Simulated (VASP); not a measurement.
# MnSe (Fm-3m) in VASP: single point with LDA

Aim: the single point of MnSe with LDA.

All numbers are computed with VASP 6.6.1; they aren't measurements. Logs are shortened: lines on timing, memory, paths and dates and some standing lists are left out, and cuts for length are marked.

## (1) The cell of the first run

Symmetry: Fm-3m, No. 225, cubic system. The conventional cell has a = 5.440 Å, b = 5.440 Å, c = 5.440 Å, α = 90.00°, β = 90.00°, γ = 90.00°. Mn (site symmetry m-3m) has 6 Se at 2.72 Å within 3.6 Å. Within 3.6 Å of Se (site symmetry m-3m) lie 6 Mn at 2.72 Å.

## (2) Single point, LDA, collinear spin, ferromagnetic start

INCAR

```
SYSTEM = MnSe
ALGO = Normal
EDIFF = 1E-6
ENCUT = 500
GGA_COMPAT = .False.
ISIF = 2
ISMEAR = -1
ISPIN = 2
LASPH = .True.
LCHARG = .False.
LMAXMIX = 4
LORBIT = 11
LREAL = .False.
LWAVE = .False.
MAGMOM = 4 0
NBANDS = 20
NELM = 200
PREC = Accurate
SIGMA = 0.03
```

KPOINTS

```
k-points
0
Gamma
  9 9 9
  0 0 0
```

POSCAR

```
MnSe
1.0
    0.0000000000      2.7200000000      2.7200000000
    2.7200000000      0.0000000000      2.7200000000
    2.7200000000      2.7200000000      0.0000000000
Mn Se
1 1
Direct
    0.0000000000      0.0000000000      0.0000000000
    0.5000000000      0.5000000000      0.5000000000
```

Potentials or basis: VASP PAW LDA potentials, release 64 (Mn_pv, Se).

Started as:

```bash
> cat potpaw_LDA.64/Mn_pv/POTCAR potpaw_LDA.64/Se/POTCAR > POTCAR
> mpirun -np 1 vasp_std > vasp.out
```

OUTCAR:

```text
SYSTEM = MnSe
   EDIFF = 1E-6
   ENCUT = 500
   ISIF = 2
   ISMEAR = -1
   ISPIN = 2
   LASPH = .True.
   LORBIT = 11
   LREAL = .False.
   NELM = 200
   PREC = Accurate

 ion  position               nearest neighbor table
   1  0.000  0.000  0.000-   2 2.72   2 2.72   2 2.72   2 2.72   2 2.72   2 2.72
   2  0.500  0.500  0.500-   1 2.72   1 2.72   1 2.72   1 2.72   1 2.72   1 2.72

  LATTYP: Found a face centered cubic cell.
 ALAT       =     5.4400000000

  Lattice vectors:

 A1 = (   0.0000000000,   2.7200000000,   2.7200000000)
 A2 = (   2.7200000000,   0.0000000000,   2.7200000000)
 A3 = (   2.7200000000,   2.7200000000,   0.0000000000)

Analysis of symmetry for initial positions (statically):
=====================================================================
 Subroutine PRICEL returns:
 Original cell was already a primitive cell.

 Routine SETGRP: Setting up the symmetry group for a
 face centered cubic supercell.

 Subroutine GETGRP returns: Found 48 space group operations
 (whereof 48 operations were pure point group operations)
 out of a pool of 48 trial point group operations.

The static configuration has the point symmetry O_h .

Analysis of symmetry for dynamics (positions and initial velocities):
=====================================================================
 Subroutine PRICEL returns:
 Original cell was already a primitive cell.

 Routine SETGRP: Setting up the symmetry group for a
 face centered cubic supercell.

 Subroutine GETGRP returns: Found 48 space group operations
 (whereof 48 operations were pure point group operations)
 out of a pool of 48 trial point group operations.

The dynamic configuration has the point symmetry O_h .

Analysis of structural, dynamic, and magnetic symmetry:
=====================================================================
 Subroutine PRICEL returns:
 Original cell was already a primitive cell.

 Routine SETGRP: Setting up the symmetry group for a
 face centered cubic supercell.

 Subroutine GETGRP returns: Found 48 space group operations
 (whereof 48 operations were pure point group operations)
 out of a pool of 48 trial point group operations.

The overall configuration has the point symmetry O_h .

 Subroutine INISYM returns: Found 48 space group operations
 (whereof 48 operations are pure point group operations),
 and found     1 'primitive' translations

----------------------------------------------------------------------------------------

                                     Primitive cell

  volume of cell :      40.2473

  direct lattice vectors                    reciprocal lattice vectors
[... 105 lines left out ...]
   IMIX   =      4    mixing-type and parameters
     AMIX     =   0.40;   BMIX     =  1.00
     AMIX_MAG =   1.60;   BMIX_MAG =  1.00
  volume/ion in A,a.u.               =      20.12       135.80
  Fermi-wavevector in a.u.,A,eV,Ry     =   1.274717  2.408866 22.108155  1.624904
  Thomas-Fermi vector in A             =   2.407469
   LORBIT       =     11    0 simple, 1 ext, 2 COOP (PROOUT), +10 PAW based schemes
   GGA     = CA    functional components
   LHFCALC =     F    Hartree Fock is set to
   AEXX    =    0.0000 exact exchange contribution
   IVDW    =     0    specifies the selected vdW correction
   LEPSILON=     F    determine dielectric tensor
   LRPA    =     F    only Hartree local field effects (RPA)
 spin polarized calculation
  energy-cutoff  :      500.00
  volume of cell :       40.25
 maximum number of plane-waves:      1032
   NGX = 13   NGY = 13   NGZ = 13

 number of electron      19.0000000 magnetization       4.5715704

 Free energy of the ion-electron system (eV)
  ---------------------------------------------------
  ext. energy  EPLUGINS =         0.00000000
  ---------------------------------------------------
  free energy    TOTEN  =       -14.08360922 eV

  energy without entropy =      -14.08005260  energy(sigma->0) =      -14.08183091

 E-fermi :   5.4546     XC(G=0): -10.6629

 val. band max:        5.4312640434   @ k =   0.4444   0.1111   0.0000
 cond. band min:       5.4831410244   @ k =   0.2222   0.1111   0.0000
 fundamental gap:      0.0518769810
 Fermi energy:         5.4545504107

 spin component 1

 k-point     1 :       0.0000    0.0000    0.0000
  band No.  band energies     occupation
      1     -44.5597      1.00000
      2     -44.5597      1.00000
      3     -44.5597      1.00000
      4      -8.9902      1.00000
      5       2.3718      1.00000
      6       2.3718      1.00000
[... 541 lines left out ...]
     19      20.8349      0.00000
     20      20.8349      0.00000

 [... further k-points ...]

 spin component 2

 k-point     1 :       0.0000    0.0000    0.0000
  band No.  band energies     occupation
      1     -40.5455      1.00000
      2     -40.5455      1.00000
      3     -40.5455      1.00000
      4      -8.7412      1.00000
      5       4.3086      1.00000
      6       4.3086      1.00000
[... 541 lines left out ...]
     19      21.1242      0.00000
     20      21.1242      0.00000

 [... further k-points ...]
[... 5 lines left out ...]
  --------------------------------------------------------------------------------------
  -------------------------------------------------------------------------------------
  Total       -2.2770824     -2.2770824     -2.2770824      0.0000000     -0.0000000      0.0000000
  in kB      -90.6468312    -90.6468312    -90.6468312      0.0000000     -0.0000000      0.0000000
  external PRESSURE =     -90.6468312 kB  Pullay stress =       0.0000000 kB

 VOLUME and BASIS-vectors are now :
 -----------------------------------------------------------------------------
  energy-cutoff  :      500.00
  volume of cell :       40.25
      direct lattice vectors                 reciprocal lattice vectors
     0.000000000  2.720000000  2.720000000    -0.183823529  0.183823529  0.183823529
     2.720000000  0.000000000  2.720000000     0.183823529 -0.183823529  0.183823529
     2.720000000  2.720000000  0.000000000     0.183823529  0.183823529 -0.183823529

 POSITION                                       TOTAL-FORCE (eV/Angst)
 -----------------------------------------------------------------------------------
      0.00000      0.00000      0.00000         0.000000      0.000000      0.000000
      2.72000      2.72000      2.72000        -0.000000      0.000000     -0.000000
 -----------------------------------------------------------------------------------
    total drift:                               -0.000000      0.000000      0.000000

  FREE ENERGIE OF THE ION-ELECTRON SYSTEM (eV)
  ---------------------------------------------------
  free  energy   TOTEN  =       -14.0836092250 eV

  energy  without entropy=      -14.0800525955  energy(sigma->0) =      -14.08183091

 total charge

# of ion       s       p       d       tot
------------------------------------------
    1        0.227   6.154   4.962  11.343
    2        1.454   2.363   0.034   3.851
--------------------------------------------------
tot          1.681   8.517   4.996  15.193

 magnetization (x)

# of ion       s       p       d       tot
------------------------------------------
    1        0.050   0.035   4.028   4.114
    2        0.023   0.062   0.015   0.099
--------------------------------------------------
tot          0.073   0.098   4.043   4.213
```

stdout:

```text
POSCAR found type information on POSCAR MnSe
 POSCAR found :  2 types and       2 ions
 scaLAPACK will be used
 LDA part: xc-table for (Slater(with rela. corr.)+CA(PZ))
 , standard interpolation
 POSCAR, INCAR and KPOINTS ok, starting setup
 FFT: planning ... GRIDC
 FFT: planning ... GRID_SOFT
 FFT: planning ... GRID
 WAVECAR not read
 entering main loop
```

It took 53 s on 1 thread of Intel Xeon (Emerald Rapids), shared host; peak memory 0.17 GiB.

Results:

| Property | Result |
| --- | --- |
| Free energy | -14.0836 eV |
| Pressure | -9.1 GPa |
| Net moment | 4.57 μB per cell |
| Site moments | Mn +4.11; Se +0.10 μB |
| Valence electrons inside the program's atomic spheres | Mn 11.34; Se 3.85 |

Levels at points of the mesh, in eV from the Fermi level:
Spin up:
| k point | band 9 | band 10 | band 11 | band 12 | band 13 | band 14 | band 15 | band 16 |
| --- | --- | --- | --- | --- | --- | --- | --- | --- |
| (0.00, 0.00, 0.00) | -3.02 | -1.38 | -1.38 | -1.38 | 1.12 | 8.45 | 8.45 | 8.45 |
Spin down:
```
           k point  band 3  band 4  band 5  band 6  band 7  band 8  band 9  band 10  band 11  band 12
(0.00, 0.00, 0.00)  -46.00  -14.20   -1.15   -1.15   -1.15    0.08    0.08     0.08     0.19     0.19
```

Caveat: the cell stands under tension; a cell with one magnetic atom can't hold antiferromagnetic order, which such compounds often take; semilocal functionals often make such compounds metallic where correlation or magnetic order opens a gap, which also shifts bond lengths. With open d or f shells a metallic result of LDA can be an artefact of self-interaction; +U or a hybrid may open a gap.
